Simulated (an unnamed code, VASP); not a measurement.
**Two plane-wave programs on Ga3As2N**

```
Ga As N
1.0
     3.43737    0.00000    0.00000
    -1.71868    2.97685    0.00000
     0.00000    0.00000    9.48972
Ga As N
3 2 1
Cartesian
  0.0000 1.9846 5.9099
  1.7187 0.9923 3.5798
  0.0000 0.0000 0.0000
  1.7187 0.9923 7.7922
  0.0000 1.9846 1.6976
  0.0000 0.0000 4.7449
```

Alike in both runs: functional PBE; k mesh 12 × 12 × 4; occupations gaussian, width 0.1 eV; no spin polarisation.

The unnamed code relaxed the structure, and its values are those at the end. VASP's run is a single point on that final structure, the one shown.

|  | VASP | unnamed code |
| --- | --- | --- |
| version | VASP 6.6.1 | unnamed code |
| potentials or method | VASP PAW PBE potentials, release 64 (Ga_d, As, N) | scalar-relativistic, plane waves, PAW |
| plane-wave cutoff (eV) | 520 | 420 |
| valence electrons in the cell | 54 | 74 |

|  | VASP | unnamed code | unnamed code less VASP |
| --- | --- | --- | --- |
| gap on the k mesh at the Fermi level (eV) | none | none | - |
| pressure (GPa) | 0.3 | 0.0 | -0.27 |
| rms of the force components (eV/Å) | 0.007 | 0.004 | -0.0034 |

A gap of «none» marks a metal or a gap that the smearing closes. VASP's potentials hold 54 valence electrons a cell and the unnamed code's 74, so a difference there can come from the potentials and not from the codes.

Cost of the runs:

|  | unnamed code | VASP |
| --- | --- | --- |
| wall time | 99 s | not given |
| run on | 1 thread | 1 core |
| processor | Arm Neoverse V2 | Intel Xeon 8259CL |
| launch command | `dft run input.yaml --threads 1 --pin off --max-ram 2560MiB --backend cpu --events-out ev --progress --plain --runs-dir out` | `mpirun -np 1 vasp_std > vasp.out` |

Each run was timed once on a shared host, so it is rough. The unnamed code's time covers its whole relaxation, of 5 steps. The unnamed code was a development build.
